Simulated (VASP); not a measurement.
# Ga3AsP2 (P3m1) in VASP: further runs

Aim: see how the results for Ga3AsP2 move with the level of theory and the settings. Levels: r2SCAN, PBE. Tasks: single point.

Program: VASP 6.6.1. These are calculated values, not measurements. Logs are shortened: lines on timing, memory, paths and dates and some standing lists are left out, and cuts for length are marked.

## Step 1: The cell of the first run

It takes space group P3m1 (No. 156, trigonal). Conventional cell: a = 3.906 Å, b = 3.906 Å, c = 9.562 Å, α = 90.00°, β = 90.00°, γ = 120.00°. Within 3.1 Å of P (site symmetry 3m) lie 4 Ga at 2.36 to 2.38 Å. P (site symmetry 3m) has 4 Ga at 2.36 to 2.38 Å within 3.1 Å. Within 3.2 Å of As (site symmetry 3m) lie 4 Ga at 2.41 to 2.45 Å. Ga (site symmetry 3m) has 4 P at 2.36 to 2.38 Å within 3.1 Å. Ga (site symmetry 3m) has 3 P at 2.38 Å and 1 As at 2.45 Å within 3.1 Å. Within 3.1 Å of Ga (site symmetry 3m) lie 1 P at 2.36 Å and 3 As at 2.41 Å.

## Step 2: Single point, r2SCAN

POSCAR

```
Ga3AsP2
1.0
    3.9059637242      0.0000000000      0.0000000000
   -1.9529818621      3.3826638115      0.0000000000
    0.0000000000      0.0000000000      9.5621795860
P As Ga
2 1 3
Direct
    0.0000000000      0.0000000000      0.0030602822
    0.3333333333      0.6666666667      0.3305233902
    0.6666666667      0.3333333333      0.6663422599
    0.3333333333      0.6666666667      0.0832499794
    0.6666666667      0.3333333333      0.4103402512
    0.0000000000      0.0000000000      0.7564838371
```

INCAR.step1

```
PREC     = Accurate       # precision mode
ENCUT    = 520            # plane-wave cutoff, eV
ISMEAR   = -1             # smearing method
SIGMA    = 0.02           # smearing width, eV
LREAL    = False          # projectors in reciprocal space
LASPH    = True           # aspherical terms in the spheres
NELM     = 80             # most SCF steps
NBANDS   = 36             # bands
GGA      = PE             # functional
ALGO     = Normal         # electronic algorithm
EDIFF    = 1E-4           # SCF threshold, eV
LWAVE    = True           # write WAVECAR
LCHARG   = False          # write CHGCAR
```

INCAR.step2

```
PREC     = Accurate       # precision mode
ENCUT    = 520            # plane-wave cutoff, eV
EDIFF    = 1E-6           # SCF threshold, eV
ISMEAR   = -1             # smearing method
SIGMA    = 0.02           # smearing width, eV
LREAL    = False          # projectors in reciprocal space
LASPH    = True           # aspherical terms in the spheres
NELM     = 80             # most SCF steps
ALGO     = Normal         # electronic algorithm
ISIF     = 2              # what is computed and relaxed
LWAVE    = False          # write WAVECAR
LCHARG   = False          # write CHGCAR
METAGGA  = R2SCAN         # meta-GGA
LMIXTAU  = True         
NBANDS   = 36             # bands
ISTART   = 1
```

KPOINTS

```
regular mesh
0
Gamma
  6 6 4
```

Potentials or basis: VASP PAW PBE potentials, release 64 (P, As, Ga_d).

Run with:

```bash
> cat potpaw_PBE.64/P/POTCAR potpaw_PBE.64/As/POTCAR potpaw_PBE.64/Ga_d/POTCAR > POTCAR
> cp INCAR.step1 INCAR
> mpirun -np 1 vasp_std > vasp.out
> cp INCAR.step2 INCAR
> mpirun -np 1 vasp_std > vasp.out
```

OUTCAR:

```text
PREC = Accurate
   ENCUT = 520
   EDIFF = 1E-6
   ISMEAR = -1
   LREAL = False
   LASPH = True
   NELM = 80
   ISIF = 2
   METAGGA = R2SCAN
   ISTART = 1

 ion  position               nearest neighbor table
   1  0.000  0.000  0.003-   6 2.36   4 2.38   4 2.38   4 2.38
   2  0.333  0.667  0.331-   4 2.36   5 2.38   5 2.38   5 2.38
   3  0.667  0.333  0.666-   6 2.41   6 2.41   6 2.41   5 2.45
   4  0.333  0.667  0.083-   2 2.36   1 2.38   1 2.38   1 2.38
   5  0.667  0.333  0.410-   2 2.38   2 2.38   2 2.38   3 2.45
   6  0.000  0.000  0.756-   1 2.36   3 2.41   3 2.41   3 2.41

  LATTYP: Found a hexagonal cell.
 ALAT       =     3.9059637242
 C/A-ratio  =     2.4480973868

  Lattice vectors:

 A1 = (   3.9059637242,   0.0000000000,   0.0000000000)
 A2 = (  -1.9529818621,   3.3826638115,   0.0000000000)
 A3 = (   0.0000000000,   0.0000000000,   9.5621795860)

Analysis of symmetry for initial positions (statically):
=====================================================================
 Subroutine PRICEL returns:
 Original cell was already a primitive cell.

 Routine SETGRP: Setting up the symmetry group for a
 hexagonal supercell.

 Subroutine GETGRP returns: Found  6 space group operations
 (whereof  6 operations were pure point group operations)
 out of a pool of 24 trial point group operations.

The static configuration has the point symmetry C_3v.

Analysis of symmetry for dynamics (positions and initial velocities):
=====================================================================
 Subroutine PRICEL returns:
 Original cell was already a primitive cell.

 Routine SETGRP: Setting up the symmetry group for a
 hexagonal supercell.

 Subroutine GETGRP returns: Found  6 space group operations
 (whereof  6 operations were pure point group operations)
 out of a pool of 24 trial point group operations.

The dynamic configuration has the point symmetry C_3v.

 Subroutine INISYM returns: Found  6 space group operations
 (whereof  6 operations are pure point group operations),
 and found     1 'primitive' translations

----------------------------------------------------------------------------------------

                                     Primitive cell

  volume of cell :     126.3409

  direct lattice vectors                    reciprocal lattice vectors
     3.905963724  0.000000000  0.000000000     0.256018763  0.147812502  0.000000000
    -1.952981862  3.382663812  0.000000000     0.000000000  0.295625003  0.000000000
     0.000000000  0.000000000  9.562179586     0.000000000  0.000000000  0.104578668

  length of vectors
     3.905963724  3.905963724  9.562179586     0.295625003  0.295625003  0.104578668

  position of ions in fractional coordinates (direct lattice)
     0.000000000  0.000000000  0.003060282
     0.333333333  0.666666667  0.330523390
     0.666666667  0.333333333  0.666342260
     0.333333333  0.666666667  0.083249979
     0.666666667  0.333333333  0.410340251
     0.000000000  0.000000000  0.756483837

  ion indices of the primitive-cell ions
   primitive index   ion index
                 1           1
                 2           2
                 3           3
                 4           4
                 5           5
                 6           6

----------------------------------------------------------------------------------------

 KPOINTS: regular mesh

Automatic generation of k-mesh.
 Grid dimensions read from file:
 generate k-points for:    6    6    4

 Generating k-lattice:

  Cartesian coordinates                     Fractional coordinates (reciprocal lattice)
     0.042669794  0.024635417  0.000000000     0.166666667  0.000000000  0.000000000
     0.000000000  0.049270834  0.000000000     0.000000000  0.166666667  0.000000000
     0.000000000  0.000000000  0.026144667     0.000000000  0.000000000  0.250000000

  Length of vectors
     0.049270834  0.049270834  0.026144667

  Shift w.r.t. Gamma in fractional coordinates (k-lattice)
     0.000000000  0.000000000  0.000000000

 Subroutine IBZKPT returns following result:
 ===========================================

 Found     24 irreducible k-points:

 Following reciprocal coordinates:
            Coordinates               Weight
  0.000000  0.000000  0.000000      1.000000
  0.166667  0.000000  0.000000      6.000000
  0.333333  0.000000  0.000000      6.000000
  0.500000  0.000000  0.000000      3.000000
  0.166667  0.166667  0.000000      6.000000
  0.333333  0.166667  0.000000     12.000000
[... 16 lines left out ...]
  0.333333  0.166667  0.500000     12.000000
  0.333333  0.333333  0.500000      2.000000
   k-points           NKPTS =     24   k-points in BZ     NKDIM =     24   number of bands    NBANDS=     36
   number of dos      NEDOS =    301   number of ions     NIONS =      6
   total plane-waves  NPLWV =  64800
   dimension x,y,z NGX =    30 NGY =   30 NGZ =   72
   dimension x,y,z NGXF=    60 NGYF=   60 NGZF=  144
   ions per type =               2   1   3
   NGX,Y,Z   is equivalent  to a cutoff of  12.77, 12.77, 12.52 a.u.
   NGXF,Y,Z  is equivalent  to a cutoff of  25.54, 25.54, 25.04 a.u.
 SYSTEM =  unknown system
   PREC   = accura    normal or accurate (medium, high low for compatibility)
   ISTART =      1    job   : 0-new  1-cont  2-samecut
   ICHARG =      0    charge: 1-file 2-atom 10-const
   ISPIN  =      1    spin polarized calculation?
   LNONCOLLINEAR =      F non collinear calculations
   LSORBIT =      F    spin-orbit coupling
   LASPH  =      T    aspherical Exc in radial PAW
   ENCUT  =  520.0 eV  38.22 Ry    6.18 a.u.   7.26  7.26 17.78*2*pi/ulx,y,z
   NELM   =     80;   NELMIN=  2; NELMDL=  0     # of ELM steps
   EDIFF  = 0.1E-05   stopping-criterion for ELM
   LREAL  =      F    real-space projection
   EDIFFG = 0.1E-04   stopping-criterion for IOM
   NSW    =      0    number of steps for IOM
   IBRION =     -1    ionic relax: 0-MD 1-quasi-New 2-CG
   NFREE  =      0    steps in history (QN), initial steepest desc. (CG)
   ISIF   =      2    stress and relaxation
   ISYM   =      2    0-nonsym 1-usesym 2-fastsym
   POTIM  = 0.5000    time-step for ionic-motion
   TEBEG  =    0.0;   TEEND  =   0.0 temperature during run
   PSTRESS=    0.0 pullay stress
   NELECT =      54.0000    total number of electrons
   NUPDOWN=      -1.0000    fix difference up-down
   EMIN   =  10.00;   EMAX   =-10.00  energy-range for DOS
   EFERMI =   0.00;   METHOD = LEGACY
   ISMEAR =    -1;   SIGMA  =   0.02  broadening in eV -4-tet -1-fermi 0-gaus
   EFERMI_NEDOS =   21; number of points for ismear=-14 and -15
   IALGO  =     38    algorithm
   IMIX   =      4    mixing-type and parameters
     AMIX     =   0.40;   BMIX     =  1.00
     AMIX_MAG =   1.60;   BMIX_MAG =  1.00
  volume/ion in A,a.u.               =      21.06       142.10
  Fermi-wavevector in a.u.,A,eV,Ry     =   1.233175  2.330363 20.690665  1.520721
  Thomas-Fermi vector in A             =   2.367916
   LORBIT       =      0    0 simple, 1 ext, 2 COOP (PROOUT), +10 PAW based schemes
   METAGGA = R2SCAN    functional components
   LHFCALC =     F    Hartree Fock is set to
   AEXX    =    0.0000 exact exchange contribution
   IVDW    =     0    specifies the selected vdW correction
   LEPSILON=     F    determine dielectric tensor
   LRPA    =     F    only Hartree local field effects (RPA)
 non-spin polarized calculation
  energy-cutoff  :      520.00
  volume of cell :      126.34
 maximum number of plane-waves:      3456
 NGX is ok and might be reduce to    30
   NGX = 15   NGY = 15   NGZ = 35

 number of electron      54.0000027 magnetization

 Free energy of the ion-electron system (eV)
  ---------------------------------------------------
  ext. energy  EPLUGINS =         0.00000000
  ---------------------------------------------------
  free energy    TOTEN  =       -69.90919171 eV

  energy without entropy =      -69.90919171  energy(sigma->0) =      -69.90919171

 E-fermi :   4.6877     XC(G=0): -10.4374

 val. band max:        4.2823086992   @ k =   0.0000   0.0000   0.0000
 cond. band min:       5.9048998457   @ k =   0.0000   0.0000   0.5000
 fundamental gap:      1.6225911466
 Fermi energy:         4.6876634680

 k-point     1 :       0.0000    0.0000    0.0000
  band No.  band energies     occupation
      1     -11.0337      2.00000
      2     -10.9906      2.00000
      3     -10.9590      2.00000
      4     -10.9590      2.00000
      5     -10.9324      2.00000
      6     -10.9324      2.00000
[... 28 lines left out ...]
     35       9.0884      0.00000
     36       9.5185      0.00000

 k-point     2 :       0.1667    0.0000    0.0000
  band No.  band energies     occupation
      1     -11.0410      2.00000
      2     -10.9969      2.00000
      3     -10.9693      2.00000
      4     -10.9507      2.00000
      5     -10.9312      2.00000
      6     -10.9230      2.00000
[... 28 lines left out ...]
     35       9.6646      0.00000
     36       9.7478      0.00000

 k-point     3 :       0.3333    0.0000    0.0000
  band No.  band energies     occupation
      1     -11.0616      2.00000
      2     -11.0176      2.00000
      3     -10.9851      2.00000
      4     -10.9365      2.00000
      5     -10.9201      2.00000
      6     -10.9064      2.00000
[... 28 lines left out ...]
     35      10.6007      0.00000
     36      10.7666      0.00000
[... 742 lines left out ...]
 k-point    23 :       0.3333    0.1667    0.5000
  band No.  band energies     occupation
      1     -11.0659      2.00000
      2     -11.0274      2.00000
      3     -10.9926      2.00000
      4     -10.9328      2.00000
      5     -10.9138      2.00000
      6     -10.9046      2.00000
[... 28 lines left out ...]
     35      10.5791      0.00000
     36      11.0506      0.00000

 k-point    24 :       0.3333    0.3333    0.5000
  band No.  band energies     occupation
      1     -11.0654      2.00000
      2     -11.0296      2.00000
      3     -10.9945      2.00000
      4     -10.9314      2.00000
      5     -10.9101      2.00000
      6     -10.9087      2.00000
[... 28 lines left out ...]
     35      10.6761      0.00000
     36      11.4776      0.00000

------------------------ aborting loop because EDIFF is reached ----------------------------------------

  FORCE on cell =-STRESS in cart. coord.  units (eV):
  Direction    XX          YY          ZZ          XY          YZ          ZX
  --------------------------------------------------------------------------------------
  -------------------------------------------------------------------------------------
  Total        0.0003281      0.0003281      0.0074386      0.0000000      0.0000000      0.0000000
  in kB        0.0041608      0.0041608      0.0943311      0.0000000      0.0000000      0.0000000
  external PRESSURE =       0.0342176 kB  Pullay stress =       0.0000000 kB

 VOLUME and BASIS-vectors are now :
 -----------------------------------------------------------------------------
  energy-cutoff  :      520.00
  volume of cell :      126.34
      direct lattice vectors                 reciprocal lattice vectors
     3.905963724  0.000000000  0.000000000     0.256018763  0.147812502  0.000000000
    -1.952981862  3.382663812  0.000000000     0.000000000  0.295625003  0.000000000
     0.000000000  0.000000000  9.562179586     0.000000000  0.000000000  0.104578668

 POSITION                                       TOTAL-FORCE (eV/Angst)
 -----------------------------------------------------------------------------------
      0.00000      0.00000      0.02926         0.000000      0.000000      0.003572
     -0.00000      2.25511      3.16052         0.000000      0.000000     -0.001923
      1.95298      1.12755      6.37168         0.000000      0.000000     -0.001932
     -0.00000      2.25511      0.79605         0.000000     -0.000000      0.001128
      1.95298      1.12755      3.92375        -0.000000      0.000000     -0.015352
      0.00000      0.00000      7.23363        -0.000000     -0.000000      0.014507
 -----------------------------------------------------------------------------------
    total drift:                               -0.000034      0.000021     -0.007351

  FREE ENERGIE OF THE ION-ELECTRON SYSTEM (eV)
  ---------------------------------------------------
  free  energy   TOTEN  =       -69.9091917051 eV

  energy  without entropy=      -69.9091917051  energy(sigma->0) =      -69.90919171
```

Wall time 2.9 min (1 thread of Intel Xeon 6975P-C (Granite Rapids), shared host); peak memory 0.31 GiB.

What came out:

```yaml
Free_energy: -69.9092 eV
Pressure: 0.0 GPa
Largest_force: 0.015 eV/Å
Band_gap_on_the_k_mesh: 1.62 eV (least direct gap 1.70 eV)
```

Forces in eV/Å, atoms in the order of the input:
```
P    0.000  0.000  0.004
P    0.000  0.000 -0.002
As   0.000  0.000 -0.002
Ga   0.000  0.000  0.001
Ga   0.000  0.000 -0.015
Ga   0.000  0.000  0.015
```

Levels at points of the mesh, in eV from the valence-band top:
```tsv
k point	band 25	band 26	band 27	band 28	band 29	band 30
(0.00, 0.00, 0.00)	-0.13	0.00	0.00	1.70	1.75	2.10
(0.50, 0.00, 0.00)	-2.67	-1.96	-1.61	1.73	1.91	2.70
(0.00, 0.00, 0.50)	-0.71	-0.20	-0.20	1.62	2.26	2.62
(0.50, 0.00, 0.50)	-2.46	-1.29	-1.24	1.67	1.99	2.33
```

Caveat: the PAW data sets were made with another functional, which shifts forces and pressure a little. A k mesh can miss the band edges.

## Step 3: Single point, PBE

INCAR

```
SYSTEM = Ga3AsP2
PREC = Accurate
ENCUT = 520
EDIFF = 1E-7
ISMEAR = -1
SIGMA = 0.02
LREAL = .False.
LASPH = .True.
NELM = 80
ALGO = Normal
ISIF = 2
LWAVE = .False.
LCHARG = .True.
GGA = PE
LELF = .True.
LVHAR = .True.
NBANDS = 36
```

KPOINTS

```
Automatic mesh
0
Gamma
  12 12 4
  0 0 0
```

POSCAR is that of step 2.

Potentials or basis: VASP PAW PBE potentials, release 64 (P, As, Ga_d).

Run with:

```bash
> cat potpaw_PBE.64/P/POTCAR potpaw_PBE.64/As/POTCAR potpaw_PBE.64/Ga_d/POTCAR > POTCAR
> mpirun -np 1 vasp_std > vasp.out
```

OUTCAR:

```text
SYSTEM = Ga3AsP2
   PREC = Accurate
   ENCUT = 520
   EDIFF = 1E-7
   ISMEAR = -1
   LREAL = .False.
   LASPH = .True.
   NELM = 80
   ISIF = 2
   GGA = PE

 ion  position               nearest neighbor table
   1  0.000  0.000  0.003-   6 2.36   4 2.38   4 2.38   4 2.38
   2  0.333  0.667  0.331-   4 2.36   5 2.38   5 2.38   5 2.38
   3  0.667  0.333  0.666-   6 2.41   6 2.41   6 2.41   5 2.45
   4  0.333  0.667  0.083-   2 2.36   1 2.38   1 2.38   1 2.38
   5  0.667  0.333  0.410-   2 2.38   2 2.38   2 2.38   3 2.45
   6  0.000  0.000  0.756-   1 2.36   3 2.41   3 2.41   3 2.41

[... 1142 lines left out ...]
  -------------------------------------------------------------------------------------
  Total        2.0526479      2.0526479      2.1598155      0.0000000      0.0000000      0.0000000
  in kB       26.0304157     26.0304157     27.3894497      0.0000000      0.0000000      0.0000000
  external PRESSURE =      26.4834271 kB  Pullay stress =       0.0000000 kB

 VOLUME and BASIS-vectors are now :
 -----------------------------------------------------------------------------
  energy-cutoff  :      520.00
  volume of cell :      126.34
      direct lattice vectors                 reciprocal lattice vectors
     3.905963724  0.000000000  0.000000000     0.256018763  0.147812502  0.000000000
    -1.952981862  3.382663812  0.000000000     0.000000000  0.295625003  0.000000000
     0.000000000  0.000000000  9.562179586     0.000000000  0.000000000  0.104578668

 POSITION                                       TOTAL-FORCE (eV/Angst)
 -----------------------------------------------------------------------------------
      0.00000      0.00000      0.02926        -0.000000      0.000000      0.016703
     -0.00000      2.25511      3.16052        -0.000000      0.000000      0.003638
      1.95298      1.12755      6.37168        -0.000000      0.000000     -0.031266
     -0.00000      2.25511      0.79605         0.000000     -0.000000     -0.010107
      1.95298      1.12755      3.92375        -0.000000     -0.000000     -0.056305
      0.00000      0.00000      7.23363         0.000000     -0.000000      0.077336
 -----------------------------------------------------------------------------------
    total drift:                               -0.000005      0.000002     -0.000613

  FREE ENERGIE OF THE ION-ELECTRON SYSTEM (eV)
  ---------------------------------------------------
  free  energy   TOTEN  =       -26.4367197131 eV

  energy  without entropy=      -26.4367197131  energy(sigma->0) =      -26.43671971
```

stdout:

```text
POSCAR found type information on POSCAR P AsGa
 POSCAR found :  3 types and       6 ions
 scaLAPACK will be used
 LDA part: xc-table for (Slater+PW92), standard interpolation
 POSCAR, INCAR and KPOINTS ok, starting setup
 FFT: planning ... GRIDC
 FFT: planning ... GRID_SOFT
 FFT: planning ... GRID
 WAVECAR not read
 entering main loop
```

Run time: 2.6 min. Hardware: 1 thread of Intel Xeon 6975P-C (Granite Rapids), shared host; peak memory 0.43 GiB.

What came out:

| Quantity | Value |
| --- | --- |
| Free energy | -26.4367 eV |
| Pressure | 2.6 GPa |
| Largest force | 0.077 eV/Å |
| Band gap on the k mesh | 1.22 eV |

Forces in eV/Å, atoms in the order of the input:
```
P    0.000  0.000  0.017
P    0.000  0.000  0.004
As   0.000  0.000 -0.031
Ga   0.000  0.000 -0.010
Ga   0.000  0.000 -0.056
Ga   0.000  0.000  0.077
```

Stress tensor (GPa, compression positive):
```
2.60 0.00 0.00
0.00 2.60 0.00
0.00 0.00 2.74
```

A k mesh can miss the band edges.

(Part 1 of 2 ends here.)
